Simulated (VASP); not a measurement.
# Fe (Im-3m) in VASP: single point with PBE

Aim: the single point of Fe with PBE.

All numbers are computed with VASP 6.6.1; they aren't measurements. Logs are shortened: lines on timing, memory, paths and dates and some standing lists are left out, and cuts for length are marked.

### 1 The cell of the first run

The structure is cubic, space group Im-3m (No. 229). The conventional cell has a = 2.860 Å, b = 2.860 Å, c = 2.860 Å, α = 90.00°, β = 90.00°, γ = 90.00°. Fe (site symmetry m-3m) has 14 Fe at 2.48 to 2.86 Å within 3.3 Å.

### 2 Single point, PBE

File INCAR:

```
  PREC = Accurate
  ENCUT = 600
  EDIFF = 1E-6
  ISMEAR = 0
  SIGMA = 0.1
  LREAL = F
  LASPH = T
  NELM = 120
  ALGO = Normal
  ISIF = 2
  LWAVE = F
  LCHARG = T
  GGA = PE
  LELF = T
  LVHAR = T
  NBANDS = 15
  ISYM = 0
  GGA_COMPAT = F
```

File KPOINTS:

```
regular mesh
0
Gamma
  13 8 15
```

File POSCAR:

```
Fe
1.0
    0.0000000000      0.0000000000     -2.8604800000
    2.8604800000     -2.8604800000      0.0000000000
   -1.4302400000     -1.4302400000      1.4302400000
Fe
2
Direct
    0.0000000000      0.0000000000      0.0000000000
    0.5000000000      0.5000000000      0.0000000000
```

Potentials or basis: VASP PAW PBE potentials, release 64 (Fe).

Started as:

```sh
cat potpaw_PBE.64/Fe/POTCAR > POTCAR
mpirun -np 1 vasp_std > vasp.out
```

OUTCAR:

```text
PREC = Accurate
   ENCUT = 600
   EDIFF = 1E-6
   ISMEAR = 0
   LREAL = F
   LASPH = T
   NELM = 120
   ISIF = 2
   GGA = PE
   ISYM = 0

 ion  position               nearest neighbor table
   1  0.000  0.000  0.000-   2 2.48   2 2.48   2 2.48   2 2.48   2 2.86   2 2.86   2 2.86   2 2.86

   2  0.500  0.500  0.000-   1 2.48   1 2.48   1 2.48   1 2.48   1 2.86   1 2.86   1 2.86   1 2.86

IMPORTANT INFORMATION: All symmetrisations will be switched off!
NOSYMM: (Re-)initialisation of all symmetry stuff for point group C_1.

----------------------------------------------------------------------------------------

                                     Primitive cell

  volume of cell :      23.4054

  direct lattice vectors                    reciprocal lattice vectors
     0.000000000  0.000000000 -2.860480000    -0.174795838 -0.174795838 -0.349591677
     2.860480000 -2.860480000  0.000000000     0.174795838 -0.174795838  0.000000000
    -1.430240000 -1.430240000  1.430240000    -0.349591677 -0.349591677  0.000000000

  length of vectors
     2.860480000  4.045329611  2.477248347     0.428160613  0.247198645  0.494397291

  position of ions in fractional coordinates (direct lattice)
     0.000000000  0.000000000  0.000000000
     0.500000000  0.500000000  0.000000000

  ion indices of the primitive-cell ions
   primitive index   ion index
                 1           1
                 2           2

----------------------------------------------------------------------------------------

 KPOINTS: regular mesh

Automatic generation of k-mesh.
 Grid dimensions read from file:
 generate k-points for:   13    8   15

 Generating k-lattice:

  Cartesian coordinates                     Fractional coordinates (reciprocal lattice)
    -0.013445834 -0.013445834 -0.026891667     0.076923077  0.000000000  0.000000000
     0.021849480 -0.021849480  0.000000000     0.000000000  0.125000000  0.000000000
    -0.023306112 -0.023306112  0.000000000     0.000000000  0.000000000  0.066666667

  Length of vectors
     0.032935432  0.030899831  0.032959819

  Shift w.r.t. Gamma in fractional coordinates (k-lattice)
     0.000000000  0.000000000  0.000000000

 -----------------------------------------------------------------------------
|                                                                             |
|           W    W    AA    RRRRR   N    N  II  N    N   GGGG   !!!           |
|           W    W   A  A   R    R  NN   N  II  NN   N  G    G  !!!           |
|           W    W  A    A  R    R  N N  N  II  N N  N  G       !!!           |
|           W WW W  AAAAAA  RRRRR   N  N N  II  N  N N  G  GGG   !            |
|           WW  WW  A    A  R   R   N   NN  II  N   NN  G    G                |
|           W    W  A    A  R    R  N    N  II  N    N   GGGG   !!!           |
|                                                                             |
|     Your reciprocal lattice and k-lattice belong to different lattice       |
|     classes:                                                                |
|                                                                             |
|        The reciprocal lattice is base centered orthorhombic,                |
|        whereas your k-lattice is simple monoclinic.                         |
|                                                                             |
|     Results are often still useful ...                                      |
|                                                                             |
 -----------------------------------------------------------------------------

 WARNING: IBZKPT: internal override: KBLOWUP is changed to .FALSE.
      ... skipping the blow-up phase ...

 Subroutine IBZKPT returns following result:
 ===========================================

 Found    781 irreducible k-points:

 Following reciprocal coordinates:
            Coordinates               Weight
  0.000000  0.000000  0.000000      1.000000
  0.076923  0.000000  0.000000      2.000000
  0.153846  0.000000  0.000000      2.000000
  0.230769  0.000000  0.000000      2.000000
  0.307692  0.000000  0.000000      2.000000
  0.384615  0.000000  0.000000      2.000000
[... 16 lines left out ...]
  0.153846  0.250000  0.000000      2.000000
  0.230769  0.250000 -0.000000      2.000000
 [... further k-points ...]
   k-points           NKPTS =    781   k-points in BZ     NKDIM =    781   number of bands    NBANDS=     15
   number of dos      NEDOS =    301   number of ions     NIONS =      2
   total plane-waves  NPLWV =  15360
   dimension x,y,z NGX =    24 NGY =   32 NGZ =   20
   dimension x,y,z NGXF=    48 NGYF=   64 NGZF=   40
   ions per type =               2
   NGX,Y,Z   is equivalent  to a cutoff of  13.95, 13.15, 13.42 a.u.
   NGXF,Y,Z  is equivalent  to a cutoff of  27.90, 26.30, 26.84 a.u.
 SYSTEM =  unknown system
   PREC   = accura    normal or accurate (medium, high low for compatibility)
   ISTART =      0    job   : 0-new  1-cont  2-samecut
   ICHARG =      2    charge: 1-file 2-atom 10-const
   ISPIN  =      1    spin polarized calculation?
   LNONCOLLINEAR =      F non collinear calculations
   LSORBIT =      F    spin-orbit coupling
   LASPH  =      T    aspherical Exc in radial PAW
   ENCUT  =  600.0 eV  44.10 Ry    6.64 a.u.   5.71  8.08  4.95*2*pi/ulx,y,z
   NELM   =    120;   NELMIN=  2; NELMDL= -5     # of ELM steps
   EDIFF  = 0.1E-05   stopping-criterion for ELM
   LREAL  =      F    real-space projection
   EDIFFG = 0.1E-04   stopping-criterion for IOM
   NSW    =      0    number of steps for IOM
   IBRION =     -1    ionic relax: 0-MD 1-quasi-New 2-CG
   NFREE  =      0    steps in history (QN), initial steepest desc. (CG)
   ISIF   =      2    stress and relaxation
   ISYM   =      0    0-nonsym 1-usesym 2-fastsym
   POTIM  = 0.5000    time-step for ionic-motion
   TEBEG  =    0.0;   TEEND  =   0.0 temperature during run
   PSTRESS=    0.0 pullay stress
   NELECT =      16.0000    total number of electrons
   NUPDOWN=      -1.0000    fix difference up-down
   EMIN   =  10.00;   EMAX   =-10.00  energy-range for DOS
   EFERMI =   0.00;   METHOD = LEGACY
   ISMEAR =     0;   SIGMA  =   0.10  broadening in eV -4-tet -1-fermi 0-gaus
   EFERMI_NEDOS =   21; number of points for ismear=-14 and -15
   IALGO  =     38    algorithm
   IMIX   =      4    mixing-type and parameters
     AMIX     =   0.40;   BMIX     =  1.00
     AMIX_MAG =   1.60;   BMIX_MAG =  1.00
  volume/ion in A,a.u.               =      11.70        78.97
  Fermi-wavevector in a.u.,A,eV,Ry     =   1.442146  2.725261 28.297196  2.079785
  Thomas-Fermi vector in A             =   2.560699
   LORBIT       =      0    0 simple, 1 ext, 2 COOP (PROOUT), +10 PAW based schemes
   GGA     = PE    functional components
   LHFCALC =     F    Hartree Fock is set to
   AEXX    =    0.0000 exact exchange contribution
   IVDW    =     0    specifies the selected vdW correction
   LEPSILON=     F    determine dielectric tensor
   LRPA    =     F    only Hartree local field effects (RPA)
 non-spin polarized calculation
 Gauss-broadening in eV      SIGMA  =   0.10
  energy-cutoff  :      600.00
  volume of cell :       23.41
 maximum number of plane-waves:       804
   NGX = 11   NGY = 17   NGZ =  9

 number of electron      15.9999994 magnetization

 Free energy of the ion-electron system (eV)
  ---------------------------------------------------
  ext. energy  EPLUGINS =         0.00000000
  ---------------------------------------------------
  free energy    TOTEN  =       -15.34906422 eV

  energy without entropy =      -15.31109721  energy(sigma->0) =      -15.33008072

 E-fermi :   5.5710     XC(G=0): -12.9956

 val. band max:        5.5703550702   @ k =  -0.0769   0.2500  -0.0000
 cond. band min:       5.5718423541   @ k =   0.0000   0.0000   0.3333
 fundamental gap:      0.0014872839
 Fermi energy:         5.5710354636

 k-point     1 :       0.0000    0.0000    0.0000
  band No.  band energies     occupation
      1      -2.6759      2.00000
      2       1.3003      2.00000
      3       2.9357      2.00000
      4       4.0384      2.00000
      5       4.0390      2.00000
      6       4.0398      2.00000
      7       5.5061      1.64162
      8       5.5341      1.39834
      9       5.5344      1.39556
     10       5.7363      0.01940
     11       6.0769      0.00000
     12       6.7147      0.00000
     13      13.1242      0.00000
     14      23.6395      0.00000
     15      25.5239      0.00000

 k-point     2 :       0.0769    0.0000    0.0000
  band No.  band energies     occupation
      1      -2.4961      2.00000
      2       1.4218      2.00000
      3       2.9558      2.00000
      4       3.9996      2.00000
      5       4.0171      2.00000
      6       4.1411      2.00000
      7       5.0981      2.00000
      8       5.4805      1.79953
      9       5.4885      1.75708
     10       5.5395      1.34399
     11       6.0638      0.00000
     12       7.5150      0.00000
     13      13.1424      0.00000
     14      22.5784      0.00000
     15      24.8440      0.00000
[... 365 lines left out ...]
      3       3.1005      2.00000
      4       3.7140      2.00000
      5       3.7632      2.00000
      6       3.9004      2.00000
      7       4.7510      2.00000
      8       5.2846      1.99995
      9       5.3615      1.99696
     10       5.5858      0.83477
     11       5.8323      0.00022
     12       7.3183      0.00000
     13      16.2961      0.00000
     14      20.5861      0.00000
     15      24.5428      0.00000

 k-point    24 :       0.2308    0.2500   -0.0000
  band No.  band energies     occupation
      1      -0.6276      2.00000
      2       2.0087      2.00000
      3       3.0051      2.00000
      4       3.5098      2.00000
      5       3.5164      2.00000
      6       3.8596      2.00000
      7       5.1368      2.00000
      8       5.2937      1.99991
      9       5.3678      1.99595
     10       5.5989      0.69383
     11       5.8415      0.00013
     12       8.1406      0.00000
     13      16.6906      0.00000
     14      17.8745      0.00000
     15      21.8910      0.00000

 [... further k-points ...]

------------------------ aborting loop because EDIFF is reached ----------------------------------------

  FORCE on cell =-STRESS in cart. coord.  units (eV):
  Direction    XX          YY          ZZ          XY          YZ          ZX
  --------------------------------------------------------------------------------------
  -------------------------------------------------------------------------------------
  Total       -3.3754173     -3.3754172     -3.3390756      0.0148182     -0.0124473     -0.0124482
  in kB     -231.0581612   -231.0581510   -228.5704506      1.0143504     -0.8520567     -0.8521198
  external PRESSURE =    -230.2289210 kB  Pullay stress =       0.0000000 kB

 VOLUME and BASIS-vectors are now :
 -----------------------------------------------------------------------------
  energy-cutoff  :      600.00
  volume of cell :       23.41
      direct lattice vectors                 reciprocal lattice vectors
     0.000000000  0.000000000 -2.860480000    -0.174795838 -0.174795838 -0.349591677
     2.860480000 -2.860480000  0.000000000     0.174795838 -0.174795838  0.000000000
    -1.430240000 -1.430240000  1.430240000    -0.349591677 -0.349591677  0.000000000

 POSITION                                       TOTAL-FORCE (eV/Angst)
 -----------------------------------------------------------------------------------
      0.00000      0.00000      0.00000        -0.000000      0.000000      0.000000
      1.43024     -1.43024     -1.43024         0.000000     -0.000000     -0.000000
 -----------------------------------------------------------------------------------
    total drift:                               -0.000000     -0.000000     -0.000000

  FREE ENERGIE OF THE ION-ELECTRON SYSTEM (eV)
  ---------------------------------------------------
  free  energy   TOTEN  =       -15.3490642168 eV

  energy  without entropy=      -15.3110972142  energy(sigma->0) =      -15.33008072
```

It took 3.9 min on 1 thread of Oxide Virtual Turin-like, shared host; peak memory 0.35 GiB.

Results:

```yaml
Free_energy: -15.3491 eV
Pressure: -23.0 GPa
Band_gap_on_the_k_mesh: zero (bands 8 and 9 overlap by 1.58 eV)
```

Caveat: the cell stands under tension; the run has no spin polarisation. Spin polarisation is off, so any magnetic state and its effect on volume and gap are missing.
